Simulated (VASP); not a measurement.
# Al2O3 (R-3c) in VASP: vibrations by perturbation theory with PBE

Aim: the vibrations by perturbation theory of Al2O3 with PBE.

Program: VASP 6.6.1. These are calculated values, not measurements. Logs are shortened: lines on timing, memory, paths and dates and some standing lists are left out, and cuts for length are marked.

**1. The cell of the first run**

It takes space group R-3c (No. 167, trigonal). The conventional cell has a = 4.760 Å, b = 4.760 Å, c = 12.993 Å, α = 90.00°, β = 90.00°, γ = 120.00°. Within 2.5 Å of Al (site symmetry 3) lie 6 O at 1.86 to 1.97 Å. O (site symmetry 2) has 4 Al at 1.86 to 1.97 Å and 12 O at 2.52 to 2.87 Å within 2.9 Å.

**2. Vibrations by perturbation theory, PBE**

Input file INCAR:

```
  PREC = Accurate
  ENCUT = 520
  EDIFF = 1E-8
  ISMEAR = 0
  SIGMA = 0.01
  LREAL = False
  LASPH = True
  NELM = 80
  ALGO = Normal
  ISIF = 2
  LWAVE = False
  LCHARG = False
  GGA = PE
  NBANDS = 35
  IBRION = 8
  NSW = 1
  LEPSILON = True
```

Input file KPOINTS:

```
regular mesh
0
Gamma
  4 4 4
```

Input file POSCAR:

```
Al2O3
1.0
    2.3801000000      1.3741513760      4.3311000000
   -2.3801000000      1.3741513760      4.3311000000
    0.0000000000     -2.7483027510      4.3311000000
Al O
4 6
Direct
    0.1478400000      0.1478400000      0.1478400000
    0.3521600000      0.3521600000      0.3521600000
    0.6478400000      0.6478400000      0.6478400000
    0.8521600000      0.8521600000      0.8521600000
    0.0562400000      0.7500000000      0.4437600000
    0.2500000000      0.5562400000      0.9437600000
    0.4437600000      0.0562400000      0.7500000000
    0.5562400000      0.9437600000      0.2500000000
    0.7500000000      0.4437600000      0.0562400000
    0.9437600000      0.2500000000      0.5562400000
```

Potentials or basis: VASP PAW PBE potentials, release 64 (Al, O).

Command:

```bash
> cat potpaw_PBE.64/Al/POTCAR potpaw_PBE.64/O/POTCAR > POTCAR
> mpirun -np 1 vasp_std > vasp.out
```

OUTCAR:

```text
PREC = Accurate
   ENCUT = 520
   EDIFF = 1E-8
   ISMEAR = 0
   LREAL = False
   LASPH = True
   NELM = 80
   ISIF = 2
   GGA = PE
   IBRION = 8
   NSW = 1
   LEPSILON = True

 ion  position               nearest neighbor table
   1  0.148  0.148  0.148-   7 1.86   9 1.86   5 1.86  10 1.97   8 1.97   6 1.97   2 2.65   4 2.79
                             4 2.79   4 2.79   2 3.22   2 3.22   2 3.22
   2  0.352  0.352  0.352-   7 1.86   5 1.86   9 1.86   6 1.97   8 1.97  10 1.97   1 2.65   3 2.79
                             3 2.79   3 2.79   1 3.22   1 3.22   1 3.22
   3  0.648  0.648  0.648-   8 1.86  10 1.86   6 1.86   9 1.97   7 1.97   5 1.97   4 2.65   2 2.79
                             2 2.79   2 2.79   4 3.22   4 3.22   4 3.22
   4  0.852  0.852  0.852-   8 1.86   6 1.86  10 1.86   5 1.97   7 1.97   9 1.97   3 2.65   1 2.79
                             1 2.79   1 2.79   3 3.22   3 3.22   3 3.22
   5  0.056  0.750  0.444-   2 1.86   1 1.86   4 1.97   3 1.97
   6  0.250  0.556  0.944-   4 1.86   3 1.86   2 1.97   1 1.97
   7  0.444  0.056  0.750-   1 1.86   2 1.86   3 1.97   4 1.97
   8  0.556  0.944  0.250-   3 1.86   4 1.86   1 1.97   2 1.97
   9  0.750  0.444  0.056-   1 1.86   2 1.86   3 1.97   4 1.97
  10  0.944  0.250  0.556-   3 1.86   4 1.86   1 1.97   2 1.97

  LATTYP: Found a trigonal (rhomboedric) cell.
 ALAT       =     5.1294829393
[... 883 lines left out ...]
  7Y     2.025125    3.554139   -1.764466   -2.025125    3.554139   -1.764466    0.196747    1.360145   -0.083897   -0.196747    1.360145   -0.083897    1.534648    2.993023   -0.146873   -0.320928    0.506104    0.848684    0.000000  -18.930437    5.967613    0.000000    2.103616   -3.674509   -1.534648    2.993023   -0.146873    0.320928    0.506104    0.848684
  7Z    -1.274180   -2.057402    2.105235    1.274180   -2.057402    2.105235   -0.101079   -0.087502    1.067366    0.101079   -0.087502    1.067366   -0.280598   -0.184328   -0.521683   -1.663418    1.182023    2.965759    0.000000    5.962069  -15.835270   -0.000000   -3.667650    4.601915    0.280598   -0.184328   -0.521683    1.663418    1.182023    2.965759
  8X     1.168343   -0.374863    0.113931    1.168343    0.374863   -0.113931    2.591906   -1.552231    1.341931    2.591906    1.552231   -1.341931    0.859913    0.292937    1.856449    4.662798   -1.354530    0.294379   -0.302019    0.000000   -0.000000  -18.263901   -0.000000    0.000000    0.859913   -0.292937   -1.856449    4.662798    1.354530   -0.294379
  8Y    -0.196747    1.360145   -0.083897    0.196747    1.360145   -0.083897   -2.025125    3.554139   -1.764466    2.025125    3.554139   -1.764466    0.320928    0.506104    0.848684   -1.534648    2.993023   -0.146873    0.000000    2.103616   -3.674509    0.000000  -18.930437    5.967613   -0.320928    0.506104    0.848684    1.534648    2.993023   -0.146873
  8Z     0.101079   -0.087502    1.067366   -0.101079   -0.087502    1.067366    1.274180   -2.057402    2.105235   -1.274180   -2.057402    2.105235    1.663418    1.182023    2.965759    0.280598   -0.184328   -0.521683   -0.000000   -3.667650    4.601915    0.000000    5.962069  -15.835270   -1.663418    1.182023    2.965759   -0.280598   -0.184328   -0.521683
  9X     4.862621   -0.714127    2.199038    1.764540    1.547445    0.857106    1.559709    0.029208    0.129623    1.064680    0.136897    0.015692    2.159415    0.089320   -0.019994    1.502207    1.041671    3.182218    4.661517   -1.535387    0.274385    0.860368   -0.320666   -1.663206  -18.763803   -0.288619   -5.168104    0.328745    0.014258    0.193243
  9Y    -0.241233    1.283423   -0.279914    1.074551    4.381505    2.044379   -0.148908    0.968779   -0.056719    0.315013    1.463808    0.140616   -0.090798    5.496405    0.328376    1.041671    0.299389    1.837254   -1.355270    2.994303   -0.181503   -0.292674    0.505650    1.183390   -0.288619  -18.430535   -2.983806   -0.013733    1.037272   -2.032074
  9Z     2.418853   -0.074772    2.105235    1.144672    2.132174    2.105235    0.126319   -0.043786    1.067366    0.025239    0.131288    1.067366    0.019334    0.335169   -0.521683    3.176278    1.833825    4.601915    0.299932   -0.150841   -0.521683   -1.855371    0.849551    2.965759   -5.163303   -2.981035  -15.835270   -0.191953   -2.031574    2.965759
 10X     1.559709   -0.029208   -0.129623    1.064680   -0.136897   -0.015692    4.862621    0.714127   -2.199038    1.764540   -1.547445   -0.857106    1.502207   -1.041671   -3.182218    2.159415   -0.089320    0.019994    0.860368    0.320666    1.663206    4.661517    1.535387   -0.274385    0.328745   -0.014258   -0.193243  -18.763803    0.288619    5.168104
 10Y     0.148908    0.968779   -0.056719   -0.315013    1.463808    0.140616    0.241233    1.283423   -0.279914   -1.074551    4.381505    2.044379   -1.041671    0.299389    1.837254    0.090798    5.496405    0.328376    0.292674    0.505650    1.183390    1.355270    2.994303   -0.181503    0.013733    1.037272   -2.032074    0.288619  -18.430535   -2.983806
 10Z    -0.126319   -0.043786    1.067366   -0.025239    0.131288    1.067366   -2.418853   -0.074772    2.105235   -1.144672    2.132174    2.105235   -3.176278    1.833825    4.601915   -0.019334    0.335169   -0.521683    1.855371    0.849551    2.965759   -0.299932   -0.150841   -0.521683    0.191953   -2.031574    2.965759    5.163303   -2.981035  -15.835270

 Eigenvectors and eigenvalues of the dynamical matrix
   1 f  =   22.510423 THz   141.437157 2PiTHz  750.866880 cm-1    93.095586 meV
   2 f  =   22.510423 THz   141.437157 2PiTHz  750.866880 cm-1    93.095586 meV
   3 f  =   22.469872 THz   141.182367 2PiTHz  749.514238 cm-1    92.927880 meV
   4 f  =   20.621572 THz   129.569160 2PiTHz  687.861610 cm-1    85.283932 meV
   5 f  =   19.207608 THz   120.684960 2PiTHz  640.696835 cm-1    79.436248 meV
   6 f  =   18.939933 THz   119.003109 2PiTHz  631.768160 cm-1    78.329234 meV
[... 19 lines left out ...]
  26 f  =   11.075035 THz    69.586497 2PiTHz  369.423402 cm-1    45.802644 meV
  27 f  =    9.095883 THz    57.151121 2PiTHz  303.406013 cm-1    37.617534 meV
  28 f/i=    0.004842 THz     0.030424 2PiTHz    0.161516 cm-1     0.020025 meV
  29 f/i=    0.004842 THz     0.030424 2PiTHz    0.161516 cm-1     0.020025 meV
  30 f/i=    0.005030 THz     0.031604 2PiTHz    0.167782 cm-1     0.020802 meV

 MACROSCOPIC STATIC DIELECTRIC TENSOR IONIC CONTRIBUTION
 ------------------------------------------------------
           6.109827    -0.000000     0.000000
          -0.000000     6.109827     0.000000
           0.000000     0.000000     8.241044
 ------------------------------------------------------

 ELASTIC MODULI CONTR FROM IONIC RELAXATION (kBar)
 Direction    XX          YY          ZZ          XY          YZ          ZX
 --------------------------------------------------------------------------------
 XX        -391.6293    171.8982    145.3615      0.0000    120.9882      0.0000
 YY         171.8982   -391.6293    145.3615      0.0000   -120.9882     -0.0000
 ZZ         145.3615    145.3615   -210.7250     -0.0000     -0.0000     -0.0000
 XY           0.0000     -0.0000     -0.0000   -281.7763      0.0000    119.3413
 YZ         120.9882   -120.9882     -0.0000      0.0000   -153.7791     -0.0000
 ZX           0.0000     -0.0000     -0.0000    119.3413     -0.0000   -152.9495
 --------------------------------------------------------------------------------

 PIEZOELECTRIC TENSOR IONIC CONTR  for field in x, y, z        (C/m^2)
          XX          YY          ZZ          XY          YZ          ZX
  --------------------------------------------------------------------------------
  x     0.00000    -0.00000    -0.00000    -0.00000     0.00000    -0.00000
  y     0.00000    -0.00000     0.00000    -0.00000    -0.00000    -0.00000
  z    -0.00000     0.00000     0.00000    -0.00000    -0.00000    -0.00000
```

OSZICAR:

```text
N       E                     dE             d eps       ncg     rms          rms(c)
DAV:   1     0.226914656854E+03    0.22691E+03   -0.25457E+04   910   0.131E+03
DAV:   2    -0.699969961771E+02   -0.29691E+03   -0.28676E+03  1153   0.286E+02
[... 195 lines left out ...]
RMM:   8    -0.374658552631E+00   -0.41262E-05   -0.13977E-08  4873   0.551E-04    0.209E-04
RMM:   9    -0.374658684837E+00   -0.13221E-06    0.72717E-07  4884   0.285E-04    0.394E-05
RMM:  10    -0.374658486421E+00    0.19842E-06    0.48812E-07  4915   0.199E-04    0.152E-05
RMM:  11    -0.374658472925E+00    0.13495E-07    0.12584E-07  4910   0.185E-04    0.269E-06
RMM:  12    -0.374658510893E+00   -0.37967E-07    0.55429E-07  4950   0.183E-04    0.147E-06
RMM:  13    -0.374658515442E+00   -0.45499E-08   -0.81327E-09  4998   0.182E-04    0.561E-07
 Linear response finished
```

Wall time 34 min (1 thread of AMD EPYC 7R43 (Zen 3), shared host); peak memory 0.45 GiB.

Results:

| Quantity | Value |
| --- | --- |
| Electronic dielectric tensor (diagonal) | 3.24, 3.24, 3.20 |
| Born charges (mean of the diagonal) | Al +2.95; O -1.97 e |
| Highest phonon frequency at Γ, LO-TO splitting left out | 751 cm⁻¹ |

Phonon frequencies in cm⁻¹ (negative: imaginary):
| q point | frequencies |
| --- | --- |
| (0.000, 0.000, 0.000) | 0 0 0 303 369 369 382 382 388 410 429 429 434 434 441 441 528 572 572 573 573 586 596 632 632 641 688 750 751 751 |

Electronic dielectric tensor:
```
3.24 0.00 0.00
0.00 3.24 0.00
0.00 0.00 3.20
```

Born effective charge tensors (e):
atom 1, Al
```
 2.96  0.03  0.00
-0.03  2.96  0.00
 0.00  0.00  2.93
```
atom 2, Al
```
 2.96 -0.03  0.00
 0.03  2.96  0.00
 0.00  0.00  2.93
```
atom 3, Al
```
 2.96 -0.03  0.00
 0.03  2.96  0.00
 0.00  0.00  2.93
```
atom 4, Al
```
 2.96  0.03  0.00
-0.03  2.96  0.00
 0.00  0.00  2.93
```
atom 5, O
```
-1.93 -0.09  0.22
-0.09 -2.02 -0.13
 0.30 -0.18 -1.96
```
atom 6, O
```
-1.93  0.09 -0.22
 0.09 -2.02 -0.13
-0.30 -0.18 -1.96
```
atom 7, O
```
-2.07  0.00  0.00
 0.00 -1.88  0.26
 0.00  0.35 -1.96
```
atom 8, O
```
-2.07  0.00  0.00
 0.00 -1.88  0.26
 0.00  0.35 -1.96
```
atom 9, O
```
-1.93  0.09 -0.22
 0.09 -2.02 -0.13
-0.30 -0.18 -1.96
```
atom 10, O
```
-1.93 -0.09  0.22
-0.09 -2.02 -0.13
 0.30 -0.18 -1.96
```

Caveat: the k points lie up to 0.40 Å⁻¹ apart; the cell stands under pressure or tension, which shifts response properties.
